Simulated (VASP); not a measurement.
Here is a VASP 6.6.1 calculation.

The input INCAR:

```
SYSTEM = La4BrCl3O4
ALGO = Normal
EDIFF = 1E-6
ENCUT = 520
GGA = PS
ISIF = 2
ISMEAR = 0
LASPH = .True.
LCHARG = .False.
LREAL = Auto
LWAVE = .False.
NBANDS = 114
NELM = 60
PREC = Accurate
SIGMA = 0.1
```

The input KPOINTS:

```
k-points
0
Gamma
  1 1 1
  0 0 0
```

POSCAR

```
La4BrCl3O4
1.0
    8.1187765177      0.0000000000      0.0000000000
    0.0000000000      8.1187765177      0.0000000000
    0.0000000000      0.0000000000      8.1187765177
Br Cl La O
2 6 8 8
Direct
    1.0076302731      0.5867262129      0.5221398804
    0.3565093821      0.4664359207      0.3092399445
    0.1733474246      0.0905493578     -0.1296770514
    0.0613604770     -0.0279841426      0.5547914751
    0.5766733436      0.6326379337      0.0313260255
    0.0646162632      0.6598845267      0.8869614756
    0.6658412124      0.5149097270      0.6667032881
    0.3753846400      0.7664871655      0.6579309072
    0.5965152495      0.7642086202      0.3662973101
    0.6467552086      0.1371547791      0.1649866821
    0.3054495951      0.4653893344      0.7508706499
    0.7666777114      0.8253200449      0.8733501882
    0.0186076067      0.2877025861      0.3403043542
    0.8795964496      0.3087574827      0.9071978991
    0.0867840122      0.7783766416      0.2086958541
    0.5200403030      0.1451536444      0.5722869683
    0.7408068182      0.2203069633      0.4377376311
   -0.0945875279      0.1783208340      0.1411069756
    0.2979767943      0.8250320705      0.1465111150
    0.7177910351      0.0799135188      0.8746386829
    0.2823841739      0.2916512106      0.5856638608
    0.5179075925      1.0110229025      0.3471242242
    0.9097160125      0.4987170162      0.1012588533
    0.7376936644      0.8818965499      0.1394203914
```

Potentials or basis: VASP PAW PBE potentials, release 64 (Br, Cl, La, O).

Command:

```console
$ cat potpaw_PBE.64/Br/POTCAR potpaw_PBE.64/Cl/POTCAR potpaw_PBE.64/La/POTCAR potpaw_PBE.64/O/POTCAR > POTCAR
$ mpirun -np 1 vasp_gam > vasp.out
```

Estimate the pressure.

6.3 GPa.

Estimate the largest force.

3.248 eV/Å.

Forces on the atoms (eV/Å):
```
Br  -0.155  0.048  0.029
Br   0.484  0.001 -0.936
Cl   0.099  1.312  1.081
Cl  -0.908  0.394 -1.559
Cl  -1.857 -2.237 -0.086
Cl   0.671  0.329 -0.968
Cl  -0.580 -0.557  0.061
Cl   1.135  1.979 -0.769
La  -0.201 -2.385 -2.196
La  -1.468  1.754 -0.924
La  -0.153  0.759  1.964
La   0.893 -0.682 -0.487
La  -0.040  0.119  1.420
La   2.040  2.289 -0.647
La  -2.724 -0.416  1.449
La   0.591  0.707  1.618
O    0.182  0.356 -0.318
O    1.381 -1.502 -0.687
O    3.064  0.760 -0.031
O   -1.544  1.293 -1.180
O   -0.011 -1.138 -0.694
O   -1.991 -1.515  1.443
O    0.087 -1.334  1.091
O    1.005 -0.333  1.325
```

Caveat: the k points lie up to 0.77 Å⁻¹ apart; the PAW data sets were made with another functional, which shifts forces and pressure a little.

Timing: the PBEsol single point behind this (24 atoms in its input) took 2.1 min (wall time) on one MPI rank of Intel Xeon 6975P-C (Granite Rapids). The host was shared with other jobs, which can slow a run.
